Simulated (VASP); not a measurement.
# Au (Im-3m) in VASP: single point with LDA

Aim: the single point of Au with LDA.

Everything below comes from runs of VASP 6.6.1. Logs are shortened: lines on timing, memory, paths and dates and some standing lists are left out, and cuts for length are marked.

### Step 1. The cell of the first run

The structure is cubic, space group Im-3m (No. 229). Conventional cell: a = 6.629 Å, b = 6.629 Å, c = 6.629 Å, α = 90.00°, β = 90.00°, γ = 90.00°. Within 3.8 Å of Au (site symmetry -3m) lie 12 Au at 2.87 to 3.31 Å. Au (site symmetry 4/mmm) has 12 Au at 2.87 to 3.31 Å within 3.8 Å.

This isn't the form of Au at room conditions, which is fcc.

### Step 2. Single point, LDA

File INCAR:

```
SYSTEM = Au
  PREC = Accurate
  ENCUT = 400
  EDIFF = 1E-6
  ISMEAR = -1
  SIGMA = 0.1
  LREAL = .False.
  LASPH = .True.
  NELM = 120
  ALGO = Normal
  ISIF = 2
  LWAVE = .False.
  LCHARG = .False.
  GGA = CA
  NBANDS = 48
  GGA_COMPAT = .False.
```

File KPOINTS:

```
regular mesh
0
Gamma
  2 2 2
  0 0 0
```

File POSCAR:

```
Au
1.0
   -3.3145400000      3.3145400000      3.3145400000
    3.3145400000     -3.3145400000      3.3145400000
    3.3145400000      3.3145400000     -3.3145400000
Au
7
Direct
    0.0000000000      0.0000000000      0.5000000000
    0.0000000000      0.5000000000      0.0000000000
    0.0000000000      0.5000000000      0.5000000000
    0.5000000000      0.0000000000      0.0000000000
    0.5000000000      0.0000000000      0.5000000000
    0.5000000000      0.5000000000      0.0000000000
    0.5000000000      0.5000000000      0.5000000000
```

Potentials or basis: VASP PAW LDA potentials, release 64 (Au).

Run with:

```bash
cat potpaw_LDA.64/Au/POTCAR > POTCAR
mpirun -np 1 vasp_std > vasp.out
```

OUTCAR:

```text
SYSTEM = Au
   PREC = Accurate
   ENCUT = 400
   EDIFF = 1E-6
   ISMEAR = -1
   LREAL = .False.
   LASPH = .True.
   NELM = 120
   ISIF = 2
   GGA = CA

 ion  position               nearest neighbor table
   1  0.000  0.000  0.500-   3 2.87   5 2.87   6 2.87   3 2.87   5 2.87   6 2.87   2 3.31   2 3.31
                             4 3.31   4 3.31   7 3.31   7 3.31
   2  0.000  0.500  0.000-   3 2.87   5 2.87   6 2.87   3 2.87   6 2.87   5 2.87   1 3.31   1 3.31
                             4 3.31   7 3.31   4 3.31   7 3.31
   3  0.000  0.500  0.500-   1 2.87   2 2.87   4 2.87   7 2.87   2 2.87   1 2.87   7 2.87   4 2.87
                             6 3.31   6 3.31   5 3.31   5 3.31
   4  0.500  0.000  0.000-   3 2.87   5 2.87   6 2.87   5 2.87   6 2.87   3 2.87   2 3.31   1 3.31
                             7 3.31   1 3.31   2 3.31   7 3.31
   5  0.500  0.000  0.500-   1 2.87   2 2.87   4 2.87   7 2.87   4 2.87   7 2.87   1 2.87   2 2.87
                             6 3.31   6 3.31   3 3.31   3 3.31
   6  0.500  0.500  0.000-   1 2.87   2 2.87   4 2.87   7 2.87   7 2.87   4 2.87   2 2.87   1 2.87
                             5 3.31   5 3.31   3 3.31   3 3.31
   7  0.500  0.500  0.500-   3 2.87   5 2.87   6 2.87   6 2.87   5 2.87   3 2.87   4 3.31   2 3.31
                             4 3.31   1 3.31   2 3.31   1 3.31

  LATTYP: Found a body centered cubic cell.
 ALAT       =     6.6290800000

  Lattice vectors:

 A1 = (  -3.3145400000,   3.3145400000,   3.3145400000)
 A2 = (   3.3145400000,  -3.3145400000,   3.3145400000)
 A3 = (   3.3145400000,   3.3145400000,  -3.3145400000)

Analysis of symmetry for initial positions (statically):
=====================================================================
 Subroutine PRICEL returns:
 Original cell was already a primitive cell.

 Routine SETGRP: Setting up the symmetry group for a
 body centered cubic supercell.

 Subroutine GETGRP returns: Found 48 space group operations
 (whereof 48 operations were pure point group operations)
 out of a pool of 48 trial point group operations.

The static configuration has the point symmetry O_h .

Analysis of symmetry for dynamics (positions and initial velocities):
=====================================================================
 Subroutine PRICEL returns:
 Original cell was already a primitive cell.

 Routine SETGRP: Setting up the symmetry group for a
 body centered cubic supercell.

 Subroutine GETGRP returns: Found 48 space group operations
 (whereof 48 operations were pure point group operations)
 out of a pool of 48 trial point group operations.
[... 94 lines left out ...]
   NFREE  =      0    steps in history (QN), initial steepest desc. (CG)
   ISIF   =      2    stress and relaxation
   ISYM   =      2    0-nonsym 1-usesym 2-fastsym
   POTIM  = 0.5000    time-step for ionic-motion
   TEBEG  =    0.0;   TEEND  =   0.0 temperature during run
   PSTRESS=    0.0 pullay stress
   NELECT =      77.0000    total number of electrons
   NUPDOWN=      -1.0000    fix difference up-down
   EMIN   =  10.00;   EMAX   =-10.00  energy-range for DOS
   EFERMI =   0.00;   METHOD = LEGACY
   ISMEAR =    -1;   SIGMA  =   0.10  broadening in eV -4-tet -1-fermi 0-gaus
   EFERMI_NEDOS =   21; number of points for ismear=-14 and -15
   IALGO  =     38    algorithm
   IMIX   =      4    mixing-type and parameters
     AMIX     =   0.40;   BMIX     =  1.00
     AMIX_MAG =   1.60;   BMIX_MAG =  1.00
  volume/ion in A,a.u.               =      20.81       140.42
  Fermi-wavevector in a.u.,A,eV,Ry     =   1.323717  2.501462 23.840491  1.752227
  Thomas-Fermi vector in A             =   2.453305
   LORBIT       =      0    0 simple, 1 ext, 2 COOP (PROOUT), +10 PAW based schemes
   GGA     = CA    functional components
   LHFCALC =     F    Hartree Fock is set to
   AEXX    =    0.0000 exact exchange contribution
   IVDW    =     0    specifies the selected vdW correction
   LEPSILON=     F    determine dielectric tensor
   LRPA    =     F    only Hartree local field effects (RPA)
 non-spin polarized calculation
  energy-cutoff  :      400.00
  volume of cell :      145.66
 maximum number of plane-waves:      2659
 NGX is ok and might be reduce to    40

 number of electron      76.9999974 magnetization

 Free energy of the ion-electron system (eV)
  ---------------------------------------------------
  ext. energy  EPLUGINS =         0.00000000
  ---------------------------------------------------
  free energy    TOTEN  =       -28.45835396 eV

  energy without entropy =      -28.40232936  energy(sigma->0) =      -28.43034166

 E-fermi :   6.7785     XC(G=0): -11.7109

 val. band max:        6.4565503693   @ k =   0.5000   0.0000   0.0000
 cond. band min:       7.1121920352   @ k =   0.5000   0.0000   0.0000
 fundamental gap:      0.6556416658
 Fermi energy:         6.7784610147

 k-point     1 :       0.0000    0.0000    0.0000
  band No.  band energies     occupation
      1      -2.1188      2.00000
      2      -0.0030      2.00000
      3      -0.0030      2.00000
      4       0.1239      2.00000
      5       0.1239      2.00000
      6       0.1239      2.00000
[... 142 lines left out ...]
     47      14.1705      0.00000
     48      14.1705      0.00000

------------------------ aborting loop because EDIFF is reached ----------------------------------------

  FORCE on cell =-STRESS in cart. coord.  units (eV):
  Direction    XX          YY          ZZ          XY          YZ          ZX
  --------------------------------------------------------------------------------------
  -------------------------------------------------------------------------------------
  Total      -13.7892024    -13.7892024    -13.7892024      0.0000000     -0.0000000      0.0000000
  in kB     -151.6770748   -151.6770748   -151.6770748      0.0000000     -0.0000000      0.0000000
  external PRESSURE =    -151.6770748 kB  Pullay stress =       0.0000000 kB

 VOLUME and BASIS-vectors are now :
 -----------------------------------------------------------------------------
  energy-cutoff  :      400.00
  volume of cell :      145.66
      direct lattice vectors                 reciprocal lattice vectors
    -3.314540000  3.314540000  3.314540000     0.000000000  0.150850495  0.150850495
     3.314540000 -3.314540000  3.314540000     0.150850495  0.000000000  0.150850495
     3.314540000  3.314540000 -3.314540000     0.150850495  0.150850495  0.000000000

 POSITION                                       TOTAL-FORCE (eV/Angst)
 -----------------------------------------------------------------------------------
      1.65727      1.65727     -1.65727        -0.000000      0.000000     -0.000000
      1.65727     -1.65727      1.65727        -0.000000     -0.000000     -0.000000
      3.31454      0.00000      0.00000         0.000000     -0.000000      0.000000
     -1.65727      1.65727      1.65727        -0.000000     -0.000000      0.000000
      0.00000      3.31454      0.00000         0.000000      0.000000     -0.000000
      0.00000      0.00000      3.31454         0.000000      0.000000     -0.000000
      1.65727      1.65727      1.65727         0.000000     -0.000000      0.000000
 -----------------------------------------------------------------------------------
    total drift:                                0.000000     -0.000000      0.000000

  FREE ENERGIE OF THE ION-ELECTRON SYSTEM (eV)
  ---------------------------------------------------
  free  energy   TOTEN  =       -28.4583539556 eV

  energy  without entropy=      -28.4023293637  energy(sigma->0) =      -28.43034166
```

Run time: 20 s. Hardware: 1 thread of Intel Xeon (Emerald Rapids), shared host; peak memory 0.18 GiB.

Results:

| Quantity | Value |
| --- | --- |
| Free energy | -28.4584 eV |
| Pressure | -15.2 GPa |
| Band gap on the k mesh | zero (an odd number of electrons rules out a gap without spin polarisation) |

Caveat: the k points lie up to 0.67 Å⁻¹ apart, too coarse for converged energies and pressures of a metal; spin-orbit coupling is left out, which moves the levels of the heavy elements.

The gap in the log of VASP goes by the Fermi energy; the results here count the filled bands.